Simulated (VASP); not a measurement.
# Al5Si3C3N5 (an interface model) in VASP: single point with PBEsol

Aim: the single point of Al5Si3C3N5 (an interface model) with PBEsol.

Everything below comes from runs of VASP 6.6.1. Logs are shortened: lines on timing, memory, paths and dates and some standing lists are left out, and cuts for length are marked.

## 1. The cell of the first run

The cell holds layers of an interface, 32 atoms: a = 5.110 Å, b = 3.114 Å, c = 21.401 Å, α = 90.00°, β = 90.00°, γ = 90.00°.

## 2. Single point, PBEsol

Input file INCAR:

```
ALGO = Normal ; EDIFF = 1E-6
ENCUT = 520 ; GGA = PS
GGA_COMPAT = F ; ISIF = 2
ISMEAR = -1 ; LASPH = T
LCHARG = F ; LREAL = Auto
LWAVE = F ; NBANDS = 86
NELM = 120 ; PREC = Accurate
SIGMA = 0.05
```

Input file KPOINTS:

```
k-points
0
Gamma
  4 6 1
```

Input file POSCAR:

```
Al5Si3C3N5
1.0
    0.0000000000      0.0000000000      5.1095960000
    3.1138160000      0.0000000000      0.0000000000
    0.0000000000     21.4012930000      0.0000000000
Si Al C N
6 10 6 10
Direct
    0.0001020000      0.0000000000      0.0822180000
    0.0001020000      0.5000000000      0.2055450000
    0.0001020000      0.0000000000      0.3288720000
    0.5001020000      0.5000000000      0.0411090000
    0.5001020000      0.0000000000      0.1644360000
    0.5001020000      0.5000000000      0.2877630000
    0.0001020000      0.5000000000      0.4530910000
    0.0001020000      0.0000000000      0.5790950000
    0.0001020000      0.5000000000      0.7050990000
    0.0001020000      0.0000000000      0.8311030000
    0.0001020000      0.5000000000      0.9571060000
    0.5001020000      0.0000000000      0.4110900000
    0.5001020000      0.5000000000      0.5370940000
    0.5001020000      0.0000000000      0.6630980000
    0.5001020000      0.5000000000      0.7891010000
    0.5001020000      0.0000000000      0.9151050000
    0.3758980000      0.0000000000      0.0822180000
    0.3758980000      0.5000000000      0.2055450000
    0.3758980000      0.0000000000      0.3288720000
    0.8758980000      0.5000000000      0.0411090000
    0.8758980000      0.0000000000      0.1644360000
    0.8758980000      0.5000000000      0.2877630000
    0.3758980000      0.5000000000      0.4530910000
    0.3758980000      0.0000000000      0.5790950000
    0.3758980000      0.5000000000      0.7050990000
    0.3758980000      0.0000000000      0.8311030000
    0.3758980000      0.5000000000      0.9571060000
    0.8758980000      0.0000000000      0.4110900000
    0.8758980000      0.5000000000      0.5370940000
    0.8758980000      0.0000000000      0.6630980000
    0.8758980000      0.5000000000      0.7891010000
    0.8758980000      0.0000000000      0.9151050000
```

Potentials or basis: VASP PAW PBE potentials, release 64 (Si, Al, C, N).

Launch:

```sh
> cat potpaw_PBE.64/Si/POTCAR potpaw_PBE.64/Al/POTCAR potpaw_PBE.64/C/POTCAR potpaw_PBE.64/N/POTCAR > POTCAR
> mpirun -np 1 vasp_std > vasp.out
```

OUTCAR:

```text
EDIFF = 1E-6
   ENCUT = 520
   GGA = PS
   ISIF = 2
   ISMEAR = -1
   LASPH = T
   LREAL = Auto
   NELM = 120
   PREC = Accurate

 ion  position               nearest neighbor table
   1  0.000  0.000  0.082-  21 1.87  20 1.90  20 1.90  17 1.92   2 3.06   2 3.06  11 3.10  11 3.10
                             5 3.10   5 3.10   4 3.12   4 3.12   4 3.12   4 3.12
   2  0.000  0.500  0.206-  22 1.87  21 1.90  21 1.90  18 1.92   3 3.06   3 3.06   1 3.06   1 3.06
                             6 3.10   6 3.10   5 3.12   5 3.12   5 3.12   5 3.12
   3  0.000  0.000  0.329-  28 1.87  22 1.90  22 1.90  19 1.92   2 3.06   2 3.06   7 3.08   7 3.08
                            12 3.10  12 3.10   6 3.12   6 3.12   6 3.12   6 3.12
   4  0.500  0.500  0.041-  17 1.90  17 1.90  27 1.91  20 1.92   5 3.06   5 3.06  16 3.11  16 3.11
                             1 3.12   1 3.12   1 3.12   1 3.12  11 3.12  11 3.12
   5  0.500  0.000  0.164-  17 1.87  18 1.90  18 1.90  21 1.92   6 3.06   6 3.06   4 3.06   4 3.06
                             1 3.10   1 3.10   2 3.12   2 3.12   2 3.12   2 3.12
   6  0.500  0.500  0.288-  18 1.87  19 1.90  19 1.90  22 1.92   5 3.06   5 3.06  12 3.06  12 3.06
                             2 3.10   2 3.10   3 3.12   3 3.12   3 3.12   3 3.12
   7  0.000  0.500  0.453-  28 1.91  28 1.91  29 1.91  23 1.92   3 3.08   3 3.08   8 3.11   8 3.11
                            12 3.12  12 3.12  12 3.12  12 3.12  13 3.12  13 3.12
   8  0.000  0.000  0.579-  29 1.91  29 1.91  30 1.91  24 1.92   9 3.11   9 3.11   7 3.11   7 3.11
                            13 3.12  13 3.12  13 3.12  13 3.12  14 3.12  14 3.12
   9  0.000  0.500  0.705-  31 1.91  30 1.91  30 1.91  25 1.92   8 3.11   8 3.11  10 3.11  10 3.11
[... 17 lines left out ...]
  19  0.376  0.000  0.329-  12 1.87   6 1.90   6 1.90   3 1.92
  20  0.876  0.500  0.041-   1 1.90   1 1.90  11 1.91   4 1.92
  21  0.876  0.000  0.164-   1 1.87   2 1.90   2 1.90   5 1.92
  22  0.876  0.500  0.288-   2 1.87   3 1.90   3 1.90   6 1.92
[... 8 lines left out ...]
  31  0.876  0.500  0.789-   9 1.91  10 1.91  10 1.91  15 1.92
  32  0.876  0.000  0.915-  10 1.91  11 1.91  11 1.91  16 1.92

  LATTYP: Found a simple orthorhombic cell.
 ALAT       =     3.1138160000
 B/A-ratio  =     1.6409434597
 C/A-ratio  =     6.8730114432

  Lattice vectors:

 A1 = (  -3.1138160000,   0.0000000000,   0.0000000000)
 A2 = (   0.0000000000,   0.0000000000,   5.1095960000)
 A3 = (   0.0000000000,  21.4012930000,   0.0000000000)

Analysis of symmetry for initial positions (statically):
=====================================================================
 Subroutine PRICEL returns:
 Original cell was already a primitive cell.

 Routine SETGRP: Setting up the symmetry group for a
 simple orthorhombic supercell.

 Subroutine GETGRP returns: Found  2 space group operations
 (whereof  2 operations were pure point group operations)
 out of a pool of  8 trial point group operations.

The static configuration has the point symmetry C_1h.

Analysis of symmetry for dynamics (positions and initial velocities):
=====================================================================
 Subroutine PRICEL returns:
 Original cell was already a primitive cell.

 Routine SETGRP: Setting up the symmetry group for a
 simple orthorhombic supercell.

 Subroutine GETGRP returns: Found  2 space group operations
 (whereof  2 operations were pure point group operations)
 out of a pool of  8 trial point group operations.

The dynamic configuration has the point symmetry C_1h.

 Subroutine INISYM returns: Found  2 space group operations
 (whereof  2 operations are pure point group operations),
 and found     1 'primitive' translations

----------------------------------------------------------------------------------------

                                     Primitive cell

  volume of cell :     340.5019

  direct lattice vectors                    reciprocal lattice vectors
     0.000000000  0.000000000  5.109596000     0.000000000  0.000000000  0.195710189
     3.113816000  0.000000000  0.000000000     0.321149355  0.000000000  0.000000000
     0.000000000 21.401293000  0.000000000     0.000000000  0.046726149  0.000000000

  length of vectors
     5.109596000  3.113816000 21.401293000     0.195710189  0.321149355  0.046726149

  position of ions in fractional coordinates (direct lattice)
     0.000102000  0.000000000  0.082218000
     0.000102000  0.500000000  0.205545000
     0.000102000  0.000000000  0.328872000
     0.500102000  0.500000000  0.041109000
     0.500102000  0.000000000  0.164436000
     0.500102000  0.500000000  0.287763000
[... 24 lines left out ...]
     0.875898000  0.500000000  0.789101000
     0.875898000  0.000000000  0.915105000

  ion indices of the primitive-cell ions
   primitive index   ion index
                 1           1
                 2           2
                 3           3
                 4           4
                 5           5
                 6           6
[... 24 lines left out ...]
                31          31
                32          32

----------------------------------------------------------------------------------------

 KPOINTS: k-points

Automatic generation of k-mesh.
 Grid dimensions read from file:
 generate k-points for:    4    6    1

 Generating k-lattice:

  Cartesian coordinates                     Fractional coordinates (reciprocal lattice)
     0.000000000  0.000000000  0.048927547     0.250000000  0.000000000  0.000000000
     0.053524893  0.000000000  0.000000000     0.000000000  0.166666667  0.000000000
     0.000000000  0.046726149  0.000000000     0.000000000  0.000000000  1.000000000

  Length of vectors
     0.048927547  0.053524893  0.046726149

  Shift w.r.t. Gamma in fractional coordinates (k-lattice)
     0.000000000  0.000000000  0.000000000

 Subroutine IBZKPT returns following result:
 ===========================================

 Found     12 irreducible k-points:

 Following reciprocal coordinates:
            Coordinates               Weight
  0.000000  0.000000  0.000000      1.000000
  0.250000  0.000000  0.000000      2.000000
  0.500000  0.000000  0.000000      1.000000
  0.000000  0.166667  0.000000      2.000000
  0.250000  0.166667  0.000000      4.000000
  0.500000  0.166667  0.000000      2.000000
  0.000000  0.333333  0.000000      2.000000
  0.250000  0.333333  0.000000      4.000000
  0.500000  0.333333  0.000000      2.000000
  0.000000  0.500000  0.000000      1.000000
  0.250000  0.500000  0.000000      2.000000
  0.500000  0.500000  0.000000      1.000000
   k-points           NKPTS =     12   k-points in BZ     NKDIM =     12   number of bands    NBANDS=     86
   number of dos      NEDOS =    301   number of ions     NIONS =     32
   total plane-waves  NPLWV = 153600
   dimension x,y,z NGX =    40 NGY =   24 NGZ =  160
   dimension x,y,z NGXF=    80 NGYF=   48 NGZF=  320
   ions per type =               6  10   6  10
   NGX,Y,Z   is equivalent  to a cutoff of  13.01, 12.81, 12.43 a.u.
   NGXF,Y,Z  is equivalent  to a cutoff of  26.03, 25.63, 24.86 a.u.
 SYSTEM =  unknown system
   PREC   = accura    normal or accurate (medium, high low for compatibility)
   ISTART =      0    job   : 0-new  1-cont  2-samecut
   ICHARG =      2    charge: 1-file 2-atom 10-const
   ISPIN  =      1    spin polarized calculation?
   LNONCOLLINEAR =      F non collinear calculations
   LSORBIT =      F    spin-orbit coupling
   LASPH  =      T    aspherical Exc in radial PAW
   ENCUT  =  520.0 eV  38.22 Ry    6.18 a.u.   9.50  5.79 39.79*2*pi/ulx,y,z
   NELM   =    120;   NELMIN=  2; NELMDL= -5     # of ELM steps
   EDIFF  = 0.1E-05   stopping-criterion for ELM
   LREAL  =      T    real-space projection
   EDIFFG = 0.1E-04   stopping-criterion for IOM
   NSW    =      0    number of steps for IOM
   IBRION =     -1    ionic relax: 0-MD 1-quasi-New 2-CG
   NFREE  =      0    steps in history (QN), initial steepest desc. (CG)
   ISIF   =      2    stress and relaxation
   ISYM   =      2    0-nonsym 1-usesym 2-fastsym
   POTIM  = 0.5000    time-step for ionic-motion
   TEBEG  =    0.0;   TEEND  =   0.0 temperature during run
   PSTRESS=    0.0 pullay stress
   NELECT =     128.0000    total number of electrons
   NUPDOWN=      -1.0000    fix difference up-down
   EMIN   =  10.00;   EMAX   =-10.00  energy-range for DOS
   EFERMI =   0.00;   METHOD = LEGACY
   ISMEAR =    -1;   SIGMA  =   0.05  broadening in eV -4-tet -1-fermi 0-gaus
   EFERMI_NEDOS =   21; number of points for ismear=-14 and -15
   IALGO  =     38    algorithm
   IMIX   =      4    mixing-type and parameters
     AMIX     =   0.40;   BMIX     =  1.00
     AMIX_MAG =   1.60;   BMIX_MAG =  1.00
  volume/ion in A,a.u.               =      10.64        71.81
  Fermi-wavevector in a.u.,A,eV,Ry     =   1.181512  2.232735 18.993349  1.395972
  Thomas-Fermi vector in A             =   2.317784
   LORBIT       =      0    0 simple, 1 ext, 2 COOP (PROOUT), +10 PAW based schemes
   GGA     = PS    functional components
   LHFCALC =     F    Hartree Fock is set to
   AEXX    =    0.0000 exact exchange contribution
   IVDW    =     0    specifies the selected vdW correction
   LEPSILON=     F    determine dielectric tensor
   LRPA    =     F    only Hartree local field effects (RPA)
 non-spin polarized calculation
  energy-cutoff  :      520.00
  volume of cell :      340.50
 maximum number of plane-waves:      9208
 NGX is ok and might be reduce to    40

 number of electron     127.9999994 magnetization

 Free energy of the ion-electron system (eV)
  ---------------------------------------------------
  ext. energy  EPLUGINS =         0.00000000
  ---------------------------------------------------
  free energy    TOTEN  =      -251.01789866 eV

  energy without entropy =     -251.01789866  energy(sigma->0) =     -251.01789866

 E-fermi :   8.4503     XC(G=0): -11.1584

 val. band max:        7.4163118921   @ k =   0.0000   0.0000   0.0000
 cond. band min:      10.0244113672   @ k =   0.0000   0.3333   0.0000
 fundamental gap:      2.6080994751
 Fermi energy:         8.4503207404

 k-point     1 :       0.0000    0.0000    0.0000
  band No.  band energies     occupation
      1      -8.8862      2.00000
      2      -8.7353      2.00000
      3      -8.4480      2.00000
      4      -7.9692      2.00000
      5      -7.5870      2.00000
      6      -7.2422      2.00000
[... 937 lines left out ...]
     75      11.6961      0.00000
     76      11.7078      0.00000
 [bands above 76 left out]

------------------------ aborting loop because EDIFF is reached ----------------------------------------

  FORCE on cell =-STRESS in cart. coord.  units (eV):
  Direction    XX          YY          ZZ          XY          YZ          ZX
  --------------------------------------------------------------------------------------
  -------------------------------------------------------------------------------------
  Total       -8.1253468      0.1690983    -16.5013018      0.0000000      0.1593154      0.0000000
  in kB      -38.2325240      0.7956649    -77.6442443      0.0000000      0.7496330      0.0000000
  external PRESSURE =     -38.3603678 kB  Pullay stress =       0.0000000 kB

 VOLUME and BASIS-vectors are now :
 -----------------------------------------------------------------------------
  energy-cutoff  :      520.00
  volume of cell :      340.50
      direct lattice vectors                 reciprocal lattice vectors
     0.000000000  0.000000000  5.109596000     0.000000000  0.000000000  0.195710189
     3.113816000  0.000000000  0.000000000     0.321149355  0.000000000  0.000000000
     0.000000000 21.401293000  0.000000000     0.000000000  0.046726149  0.000000000

 POSITION                                       TOTAL-FORCE (eV/Angst)
 -----------------------------------------------------------------------------------
      0.00000      1.75957      0.00052         0.000000     -0.548122     -0.394372
      1.55691      4.39893      0.00052         0.000000     -0.316415      0.203198
      0.00000      7.03829      0.00052         0.000000      0.343868      0.380715
      1.55691      0.87979      2.55532         0.000000     -0.634649      0.362791
      0.00000      3.51914      2.55532         0.000000      0.317996      0.229686
      1.55691      6.15850      2.55532         0.000000      0.461736     -0.372862
[... 24 lines left out ...]
      1.55691     16.88778      4.47548         0.000000     -0.086013      0.119890
      0.00000     19.58443      4.47548         0.000000     -0.501634      0.146476
 -----------------------------------------------------------------------------------
    total drift:                               -0.000000      0.015474     -0.018234

  FREE ENERGIE OF THE ION-ELECTRON SYSTEM (eV)
  ---------------------------------------------------
  free  energy   TOTEN  =      -251.0178986595 eV

  energy  without entropy=     -251.0178986594  energy(sigma->0) =     -251.01789866
```

Wall time 11 min (1 thread of Oxide Virtual Turin-like, shared host); peak memory 0.47 GiB.

Results:

```
Free energy            : -251.0179 eV
Pressure               : -3.8 GPa
Largest force          : 1.944 eV/Å
Band gap on the k mesh : 2.61 eV (least direct gap 2.87 eV)
```

Forces in eV/Å, atoms in the order of the input:
```
Si   0.000 -0.548 -0.394
Si   0.000 -0.316  0.203
Si   0.000  0.344  0.381
Si   0.000 -0.635  0.363
Si   0.000  0.318  0.230
Si   0.000  0.462 -0.373
Al   0.000  0.200  0.336
Al   0.000  0.041 -0.042
Al   0.000  0.026 -0.123
Al   0.000  0.086 -0.248
Al   0.000 -0.735 -0.177
Al   0.000  1.283 -0.058
Al   0.000 -0.084 -0.260
Al   0.000 -0.020 -0.126
Al   0.000 -0.028 -0.045
Al   0.000 -0.098  0.306
C    0.000 -0.913 -0.272
C    0.000 -0.523 -0.057
C    0.000 -1.749 -0.848
C    0.000  1.190 -0.683
C    0.000  0.528 -0.059
C    0.000  0.850 -0.234
N    0.000  0.561  0.156
N    0.000  0.085  0.121
N    0.000  0.032  0.114
N    0.000  0.133  0.082
N    0.000  1.072  0.643
N    0.000 -0.778  0.602
N    0.000 -0.154  0.082
N    0.000 -0.041  0.114
N    0.000 -0.086  0.120
N    0.000 -0.502  0.146
```

Stress tensor (GPa, compression positive):
```
-3.82  0.00  0.00
 0.00  0.08  0.07
 0.00  0.07 -7.76
```

Caveat: the PAW data sets were made with another functional, which shifts forces and pressure a little.
